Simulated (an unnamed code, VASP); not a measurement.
## BN in VASP and in the unnamed code

The input POSCAR:

```
BN
1.0
    2.4570000000      0.0000000000      0.0000000000
   -1.2285000000      2.1278244171      0.0000000000
    0.0000000000      0.0000000000     28.0000000000
B N
1 1
Direct
    0.3333333333      0.6666666667      0.5051071429
    0.6666666667      0.3333333333      0.4948928571
```

Contents of INCAR.step1:

```
PREC     = Accurate       # precision mode
ENCUT    = 580            # plane-wave cutoff, eV
ISMEAR   = 0              # smearing method
SIGMA    = 0.02           # smearing width, eV
LREAL    = False          # projectors in reciprocal space
LASPH    = True           # aspherical terms in the spheres
NELM     = 120            # most SCF steps
LDIPOL   = True         
IDIPOL   = 3            
DIPOL    = 0.5 0.5 0.500
NBANDS   = 11             # bands
GGA      = PE             # functional
ALGO     = Normal         # electronic algorithm
EDIFF    = 1E-5           # SCF threshold, eV
LWAVE    = True           # write WAVECAR
LCHARG   = False          # write CHGCAR
GGA_COMPAT= False        
NELMDL   = -8
```

The input INCAR.step2:

```
PREC     = Accurate       # precision mode
ENCUT    = 580            # plane-wave cutoff, eV
EDIFF    = 1E-6           # SCF threshold, eV
ISMEAR   = 0              # smearing method
SIGMA    = 0.02           # smearing width, eV
LREAL    = False          # projectors in reciprocal space
LASPH    = True           # aspherical terms in the spheres
NELM     = 120            # most SCF steps
ALGO     = Normal         # electronic algorithm
ISIF     = 2              # what is computed and relaxed
LWAVE    = False          # write WAVECAR
LCHARG   = True           # write CHGCAR
LDIPOL   = True         
IDIPOL   = 3            
DIPOL    = 0.5 0.5 0.500
METAGGA  = R2SCAN         # meta-GGA
LMIXTAU  = True         
LELF     = True           # ELF
LVHAR    = True         
LVACPOTAV= True         
NBANDS   = 11             # bands
ISTART   = 1            
GGA_COMPAT= False
```

KPOINTS

```
regular mesh
0
Gamma
  12 12 1
```

Input for the unnamed code:

```yaml
crystal:
  lattice:
    - [2.457, 0.0, 0.0]
    - [-1.2285, 2.1278244171, 0.0]
    - [0.0, 0.0, 28.0]
  atoms:
    - { symbol: B, position: [0.3333333333, 0.6666666667, 0.5051071429] }
    - { symbol: "N", position: [0.6666666667, 0.3333333333, 0.4948928571] }
  periodic: [true, true, false]
basis:
  ecutwfc: 500
kpoints:
  mp_grid: { grid: [12, 12, 1] }
hamiltonian:
  xc: r2scan
scf:
  occupations: { method: gaussian, width: 0.02 }
output:
  forces: true
  stress: true
  eigenvalues: true
  write_density: true
  write_potential: true
  elf: true
  volumetric_format: npy
```

Alike in both runs: task single point; functional r2SCAN; k mesh 12 × 12 × 1; occupations gaussian, width 0.02 eV; no spin polarisation.

```csv
,VASP,unnamed code
version,VASP 6.6.1,unnamed code
potentials or method,"VASP PAW PBE potentials, release 64 (B, N), cutoff 580 eV","scalar-relativistic, plane waves, PAW"
valence electrons in the cell,8,8
```

|  | VASP | unnamed code | unnamed code less VASP |
| --- | --- | --- | --- |
| gap on the k mesh at the Fermi level (eV) | 3.99 | 4.01 | +0.016 |
| least direct gap on the mesh (eV) | 4.62 | 4.62 | +0.007 |
| rms of the force components (eV/Å) | 2.520 | 2.522 | +0.0024 |

VASP's potentials were made for PBE, not for r2SCAN. Atom by atom the forces differ by 0.002 eV/Å (rms over components). The unnamed code's warnings: xc potential rough in thin density.

How long it took:

- unnamed code: 3.2 s of wall time on 4 threads of an Arm Neoverse V1, started by `dft run input.yaml --threads 4 --pin off --max-ram 12288MiB --backend cpu --events-out ev --progress --plain --runs-dir out`.

Each run was timed once on a host shared with other jobs, which can slow it. A time includes anything else that the run computed. The unnamed code was a development build. These times show the scale of the cost.
